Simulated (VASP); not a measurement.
Crystal: PrScO.

```
CELL_PARAMETERS angstrom
2.60370 1.50325 4.71413
-2.60370 1.50325 4.71413
0.00000 -3.00649 4.71413
ATOMIC_POSITIONS crystal
Pr 0.16343 0.16343 0.16343
Pr 0.83657 0.83657 0.83657
Sc 0.33290 0.33290 0.33290
Sc 0.66710 0.66710 0.66710
O 0.50000 0.50000 0.50000
O 0.00000 0.00000 0.00000
```

The cell was generated, and may not be a known phase.

- Program: VASP 6.6.1
- Task: relaxation of cell and atoms
- Functional: PBE
- Potentials or basis: VASP PAW PBE potentials, release 64 (Pr_3, Sc_sv, O), 4f in core
- Cutoff: 600 eV
- k mesh: 4 × 4 × 4
- Occupations: gaussian, width 0.2 eV
- Spin: no spin polarisation

At the start: pressure 4.1 GPa; volume 18.45 Å³/atom.

Problem. Where does the relaxation end?

Solution. Over 17 steps the energy falls by 790.1 meV/atom and the volume is 24.39 Å³/atom (+32.2 %); space group R-3m (No. 166, to 0.1 Å) before and after.

Step by step:
```
step  energy change (eV)  largest force (eV/Å)  pressure (GPa)  volume (Å³)
   1              0.0000                5.5462            4.13       110.71
   2             -3.1891                2.6214            2.18       118.40
   3             -4.2786                1.3216            3.54       123.66
   4             -3.8415                3.6540           10.97       134.37
   5             -4.4935                1.5024            6.07       127.98
   6             -4.0819                1.5731           -7.64       149.73
   7             -4.6914                0.2852           -0.16       135.39
   8             -4.6922                0.2669            0.15       134.96
   9             -4.6922                0.2608            0.26       134.82
  10             -4.7065                0.1375            0.39       135.98
  11             -4.7218                0.2524            0.86       138.97
  12             -4.7283                0.2102            0.28       141.05
  13             -4.7299                0.2051           -0.18       142.83
  14             -4.7364                0.1560           -0.06       144.13
  15             -4.7393                0.1377            0.09       145.57
  16             -4.7394                0.1358            0.11       145.74
  17             -4.7404                0.0478           -0.19       146.31
```

Final structure:
```cif
data_structure
_symmetry_space_group_name_H-M 'P 1'
_symmetry_Int_Tables_number 1
_cell_length_a 6.3129
_cell_length_b 6.3129
_cell_length_c 6.3129
_cell_angle_alpha 52.438
_cell_angle_beta 52.438
_cell_angle_gamma 52.438
_cell_volume 146.31
loop_
_atom_site_label
_atom_site_type_symbol
_atom_site_fract_x
_atom_site_fract_y
_atom_site_fract_z
_atom_site_occupancy
Pr1 Pr 0.13139 0.13139 0.13139 1
Pr2 Pr 0.86861 0.86861 0.86861 1
Sc1 Sc 0.37890 0.37890 0.37890 1
Sc2 Sc 0.62110 0.62110 0.62110 1
O1 O 0.50000 0.50000 0.50000 1
O2 O 0.00000 0.00000 0.00000 1
```

Caveat: the k points lie up to 0.34 Å⁻¹ apart in the final cell; the volume moved by over 15 % at a fixed basis, so the end points are rough; the run has no spin polarisation; the relaxation stopped at a loose force limit of 0.08 eV/Å, so its end isn't a converged minimum.

The PBE cell relaxation behind this (6 atoms in its input) took 17 min of wall time on one MPI rank of AMD EPYC 9R45 (Zen 5). Command: `mpirun -np 1 vasp_std > vasp.out`. The host was shared with other jobs, which can slow a run.
